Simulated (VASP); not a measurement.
Write the native input for VASP 6.6.1 that does the following.

```yaml
Task: single point
Functional: revPBE
Dispersion: D3(BJ)
Potentials_or_basis: VASP PAW PBE potentials, release 64 (As, Al)
Cutoff: 500 eV
k_mesh: 8 × 8 × 8
Occupations: fermi-dirac, width 0.05 eV
Spin: no spin polarisation
Dipole_correction: no
Further_INCAR_settings: ALGO = Normal; EDIFF = 1e-06; NBANDS = 11
```

The structure of AlAs lies in POSCAR:

```
AlAs
1.0
    0.0000000000      2.8859121326      2.8859121326
    2.8859121326      0.0000000000      2.8859121326
    2.8859121326      2.8859121326      0.0000000000
As Al
1 1
Direct
    0.7500000000      0.7500000000      0.7500000000
    0.0000000000      0.0000000000      0.0000000000
```

These files were run (other wordings do the same):

INCAR

```
PREC = Accurate ; ENCUT = 500
EDIFF = 1E-6 ; ISMEAR = -1
SIGMA = 0.05 ; LREAL = False
LASPH = True ; NELM = 120
ALGO = Normal ; ISIF = 2
LWAVE = False ; LCHARG = False
GGA = RE ; IVDW = 12
NBANDS = 11 ; GGA_COMPAT = False
```

KPOINTS

```
regular mesh
0
Gamma
  8 8 8
```

Potentials or basis: VASP PAW PBE potentials, release 64 (As, Al).

The run is started by

```bash
$ cat potpaw_PBE.64/As/POTCAR potpaw_PBE.64/Al/POTCAR > POTCAR
$ mpirun -np 1 vasp_std > vasp.out
```

Results of the run:

The pressure is -4.6 GPa, the band gap on the k mesh is 1.59 eV (least direct gap 1.71 eV) and the dispersion energy per atom is -0.573 eV.

Caveat: the cell stands under tension; the PAW data sets were made with another functional, which shifts forces and pressure a little.

Run time: 24 s on 1 thread of Intel Xeon 8259CL, on a shared host, peak memory 0.18 GiB.
